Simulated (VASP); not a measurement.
# Al15N15F (a cell with a defect) in VASP: further runs, part 2 of 2

VASP 6.6.1. The steps go on from the part before.

## Step 3: Single point, LDA

Input file INCAR:

```
ALGO = Normal
EDIFF = 1E-6
ENCUT = 520
GGA_COMPAT = False
ISIF = 2
ISMEAR = -1
LASPH = True
LCHARG = False
LREAL = Auto
LWAVE = False
NBANDS = 84
NELECT = 126.0
NELM = 120
PREC = Accurate
SIGMA = 0.01
```

Input file KPOINTS:

```
Automatic mesh
0
Gamma
  1 1 1
  0.25 0.25 0.25
```

Input file POSCAR:

```
Al15N15F
1.0
    6.2595139128      0.0000000578      0.0000000000
   -3.1297570064      5.4208980350      0.0000000000
    0.0000000000      0.0000000000     10.0348065929
Al F N
15 1 15
Direct
    0.3307902066      0.1718996658      0.2319997270
    0.3293394952      0.1731668357      0.7524915568
    0.1642616736      0.3382112246      0.9990514532
    0.3479915625      0.6835966163      0.2443384893
    0.1743156229      0.8269786354      0.5086007043
    0.3324352466      0.6574417848      0.7515689535
    0.1681968363      0.8350769913      0.9990950800
    0.8188708555      0.1546607998      0.2440304870
    0.6770807488      0.3286132272      0.5085376282
    0.8449229917      0.1698234349      0.7517973372
    0.6673656998      0.3344146907      0.9990733239
    0.8367229618      0.6661395534      0.2457330989
    0.6886319123      0.8140430468      0.5178008468
    0.8394852359      0.6630766353      0.7553483326
    0.6693233041      0.8329747746      0.9956395718
    0.3297664832      0.1722772715      0.4360819545
    0.1626109440      0.3398355919      0.2007888419
    0.3316863156      0.1706899714      0.9453809952
    0.1687929099      0.3334430858      0.6936145882
    0.4292206217      0.8056552815      0.4246461720
    0.1690352456      0.8370955193      0.1905494808
    0.3335289301      0.6713339272      0.9429530455
    0.1743082613      0.8358787557      0.6911820233
    0.6961658383      0.0727912755      0.4239718981
    0.6655530418      0.3339102157      0.1904979659
    0.8308586695      0.1688006778      0.9431025371
    0.6665050065      0.3278653905      0.6911127670
    0.8482109618      0.6545407291      0.4399083633
    0.6743739874      0.8282016785      0.1836388523
    0.8356821208      0.6666602368      0.9412697616
    0.6738912862      0.8282669989      0.6988332461
```

Potentials or basis: VASP PAW LDA potentials, release 64 (Al, F, N).

Run with:

```
cat potpaw_LDA.64/Al/POTCAR potpaw_LDA.64/F/POTCAR potpaw_LDA.64/N/POTCAR > POTCAR
mpirun -np 1 vasp_std > vasp.out
```

OUTCAR:

```text
EDIFF = 1E-6
   ENCUT = 520
   ISIF = 2
   ISMEAR = -1
   LASPH = True
   LREAL = Auto
   NELECT = 126.0
   NELM = 120
   PREC = Accurate

 ion  position               nearest neighbor table
   1  0.331  0.172  0.232-  17 1.85  25 1.86  21 1.86  16 2.05   3 2.95  11 2.97   7 2.97   8 3.11
                             4 3.11  12 3.13  12 3.13   4 3.15   8 3.15   5 3.35   9 3.35
   2  0.329  0.173  0.752-  19 1.84  27 1.93  23 1.93  18 1.94   6 3.02  10 3.02   3 3.05  11 3.08
                             7 3.08   5 3.09   9 3.09  14 3.13  14 3.13  10 3.24   6 3.24
   3  0.164  0.338  0.999-  22 1.89  26 1.89  18 1.89  17 2.02   1 2.95  10 3.03   6 3.03   2 3.05
                             8 3.09   4 3.09   7 3.10  11 3.10  15 3.13  15 3.13  11 3.16   7 3.16
   4  0.348  0.684  0.244-  29 1.87  21 1.88  17 1.92  20 1.93   8 2.95  15 3.04   7 3.05   3 3.09
                             1 3.11  12 3.12  12 3.15   1 3.15   5 3.16   8 3.31  13 3.32
   5  0.174  0.827  0.509-  23 1.83  20 1.87  28 1.90  16 2.01  13 3.00   6 3.02  14 3.07   2 3.09
                             9 3.12   9 3.14   4 3.16  12 3.21  13 3.26   1 3.35
   6  0.332  0.657  0.752-  19 1.85  22 1.92  23 1.92  31 1.93   5 3.02   2 3.02   3 3.03  13 3.04
                            10 3.05  15 3.06   7 3.10  14 3.10  14 3.16  10 3.21   2 3.24
   7  0.168  0.835  0.999-  22 1.87  30 1.89  18 1.90  21 1.92   1 2.97  14 3.03   4 3.05  12 3.06
                             2 3.08   3 3.10   6 3.10  15 3.12  11 3.13  11 3.13  15 3.14   3 3.16
   8  0.819  0.155  0.244-  29 1.87  25 1.88  17 1.92  24 1.93   4 2.95  15 3.04  11 3.05   3 3.09
                             1 3.11  12 3.12  12 3.15   1 3.15   9 3.16   4 3.31  13 3.32
   9  0.677  0.329  0.509-  27 1.83  24 1.87  28 1.90  16 2.02  13 3.00  10 3.02  14 3.07   2 3.09
                             5 3.12   5 3.14   8 3.16  12 3.21  13 3.26   1 3.35
  10  0.845  0.170  0.752-  19 1.85  26 1.92  27 1.92  31 1.93   9 3.02   2 3.02   3 3.03  13 3.04
                             6 3.05  15 3.05  11 3.10  14 3.10  14 3.16   6 3.21   2 3.24
  11  0.667  0.334  0.999-  26 1.87  30 1.89  18 1.90  25 1.92   1 2.97  14 3.03   8 3.05  12 3.06
                             2 3.08  10 3.10   3 3.10  15 3.11   7 3.13   7 3.13  15 3.15   3 3.16
  12  0.837  0.666  0.246-  29 1.87  25 1.88  21 1.88  28 1.95   7 3.06  11 3.06  15 3.10   4 3.12
                             8 3.12   1 3.13   1 3.13   4 3.15   8 3.15  13 3.17   9 3.21   5 3.21
  13  0.689  0.814  0.518-  31 1.82  20 1.85  24 1.85  28 1.90  14 2.89   5 3.00   9 3.00   6 3.04
                            10 3.04  12 3.17   9 3.26   5 3.26   4 3.32   8 3.32
  14  0.839  0.663  0.755-  30 1.87  31 1.88  23 1.93  27 1.93  13 2.89  11 3.03   7 3.03  15 3.04
                             9 3.07   5 3.07   6 3.10  10 3.10   2 3.13   2 3.13  10 3.16   6 3.16
  15  0.669  0.833  0.996-  30 1.88  29 1.89  26 1.90  22 1.90  14 3.04   8 3.04   4 3.04  10 3.05
                             6 3.06  12 3.10  11 3.11   7 3.12   3 3.13   3 3.13   7 3.14  11 3.15
[... 236 lines left out ...]
  free energy    TOTEN  =      -256.02904498 eV

  energy without entropy =     -256.02904498  energy(sigma->0) =     -256.02904498

 E-fermi :   6.0688     XC(G=0): -10.8933

 val. band max:        5.7645190057   @ k =   0.5000  -0.2500   0.2500
 cond. band min:       8.1682859632   @ k =  -0.2500  -0.2500   0.2500
 fundamental gap:      2.4037669575
 Fermi energy:         6.0687718237

 k-point     1 :       0.2500    0.2500    0.2500
  band No.  band energies     occupation
      1     -19.1788      2.00000
      2     -10.9552      2.00000
      3      -9.0322      2.00000
      4      -8.7845      2.00000
      5      -8.3854      2.00000
      6      -8.2690      2.00000
[... 457 lines left out ...]
     74      11.8802      0.00000
     75      11.9988      0.00000
 [bands above 75 left out]

------------------------ aborting loop because EDIFF is reached ----------------------------------------

  FORCE on cell =-STRESS in cart. coord.  units (eV):
  Direction    XX          YY          ZZ          XY          YZ          ZX
  --------------------------------------------------------------------------------------
  -------------------------------------------------------------------------------------
  Total      -24.1359357    -29.3901456    -14.5419833     -4.5192326     -1.1921302      2.0509311
  in kB     -113.5674476   -138.2902187    -68.4247733    -21.2644632     -5.6093613      9.6502994
  external PRESSURE =    -106.7608132 kB  Pullay stress =       0.0000000 kB

 VOLUME and BASIS-vectors are now :
 -----------------------------------------------------------------------------
  energy-cutoff  :      520.00
  volume of cell :      340.50
      direct lattice vectors                 reciprocal lattice vectors
     6.259513913  0.000000058  0.000000000     0.159756813  0.092235641  0.000000000
    -3.129757006  5.420898035  0.000000000    -0.000000002  0.184471279  0.000000000
     0.000000000  0.000000000 10.034806593     0.000000000  0.000000000  0.099653141

 POSITION                                       TOTAL-FORCE (eV/Angst)
 -----------------------------------------------------------------------------------
      1.53258      0.93185      2.32807         0.129968     -0.076355      0.040202
      1.51954      0.93872      7.55111         0.123457     -0.075323      0.025777
     -0.03032      1.83341     10.02529        -0.113110      0.058224      0.005179
      0.03877      3.70571      2.45189         0.106264     -0.062288     -0.031671
     -1.49711      4.48297      5.10371        -0.100656      0.053801      0.010974
      0.02325      3.56392      7.54185         0.095360     -0.066251      0.014380
[... 23 lines left out ...]
      3.14448      3.61390      9.44546         0.210773     -0.107728     -0.005082
      1.62596      4.48995      7.01266        -0.112592      0.082646     -0.110476
 -----------------------------------------------------------------------------------
    total drift:                                0.007841     -0.000665      0.003962

  FREE ENERGIE OF THE ION-ELECTRON SYSTEM (eV)
  ---------------------------------------------------
  free  energy   TOTEN  =      -256.0290449756 eV

  energy  without entropy=     -256.0290449756  energy(sigma->0) =     -256.02904498
```

OSZICAR:

```text
N       E                     dE             d eps       ncg     rms          rms(c)
DAV:   1     0.538486041334E+03    0.53849E+03   -0.59608E+04  1008   0.136E+03
DAV:   2    -0.237020367182E+03   -0.77551E+03   -0.75099E+03  1280   0.270E+02
DAV:   3    -0.291508828833E+03   -0.54488E+02   -0.54129E+02  1240   0.761E+01
DAV:   4    -0.292365574173E+03   -0.85675E+00   -0.85399E+00  1272   0.100E+01
DAV:   5    -0.292382586464E+03   -0.17012E-01   -0.16999E-01  1232   0.142E+00    0.326E+01
DAV:   6    -0.257263685943E+03    0.35119E+02   -0.14676E+02  1152   0.351E+01    0.121E+01
DAV:   7    -0.256685188492E+03    0.57850E+00   -0.62440E+00  1296   0.838E+00    0.754E+00
DAV:   8    -0.256139965293E+03    0.54522E+00   -0.11191E+00  1200   0.431E+00    0.238E+00
DAV:   9    -0.256035270314E+03    0.10469E+00   -0.15330E-01  1304   0.217E+00    0.835E-01
DAV:  10    -0.256031598201E+03    0.36721E-02   -0.10506E-01  1184   0.119E+00    0.483E-01
DAV:  11    -0.256029854143E+03    0.17441E-02   -0.13915E-02  1280   0.473E-01    0.181E-01
DAV:  12    -0.256029089698E+03    0.76444E-03   -0.13753E-03  1344   0.249E-01    0.639E-02
DAV:  13    -0.256029053690E+03    0.36009E-04   -0.11725E-03  1248   0.148E-01    0.378E-02
DAV:  14    -0.256029051525E+03    0.21649E-05   -0.17337E-04  1200   0.474E-02    0.200E-02
DAV:  15    -0.256029045708E+03    0.58167E-05   -0.28143E-05  1280   0.187E-02    0.915E-03
DAV:  16    -0.256029044976E+03    0.73245E-06   -0.43273E-06  1072   0.109E-02
   1 F= -.25602904E+03 E0= -.25602904E+03  d E =-.284875E-13
```

Wall time 8.7 min (1 thread of Intel Xeon 8481C, shared host); peak memory 0.4 GiB.

Results:

```
Free energy   : -256.0290 eV
Largest force : 0.372 eV/Å
```

Forces in eV/Å, atoms in the order of the input:
```
Al   0.130 -0.076  0.040
Al   0.123 -0.075  0.026
Al  -0.113  0.058  0.005
Al   0.106 -0.062 -0.032
Al  -0.101  0.054  0.011
Al   0.095 -0.066  0.014
Al  -0.110  0.083 -0.001
Al   0.106 -0.070 -0.037
Al  -0.113  0.040  0.020
Al   0.100 -0.054 -0.002
Al  -0.133  0.047  0.005
Al   0.107 -0.065  0.048
Al   0.076 -0.042  0.045
Al   0.111 -0.079  0.007
Al  -0.135  0.074  0.050
F    0.309 -0.178 -0.089
N   -0.186  0.116 -0.079
N    0.168 -0.094  0.017
N   -0.217  0.119  0.230
N    0.144  0.321 -0.119
N   -0.147  0.104 -0.009
N    0.194 -0.117 -0.030
N   -0.159  0.047  0.035
N   -0.193 -0.273 -0.021
N   -0.160  0.069 -0.010
N    0.216 -0.105 -0.035
N   -0.111  0.131  0.038
N   -0.037  0.031  0.029
N   -0.169  0.088 -0.042
N    0.211 -0.108 -0.005
N   -0.113  0.083 -0.110
```

Caveat: the k points lie up to 0.58 Å⁻¹ apart; the cell carries a net charge on a neutralising background, which shifts energy and pressure; the cell is charged against a uniform background, so pressure and absolute levels hang on convention.
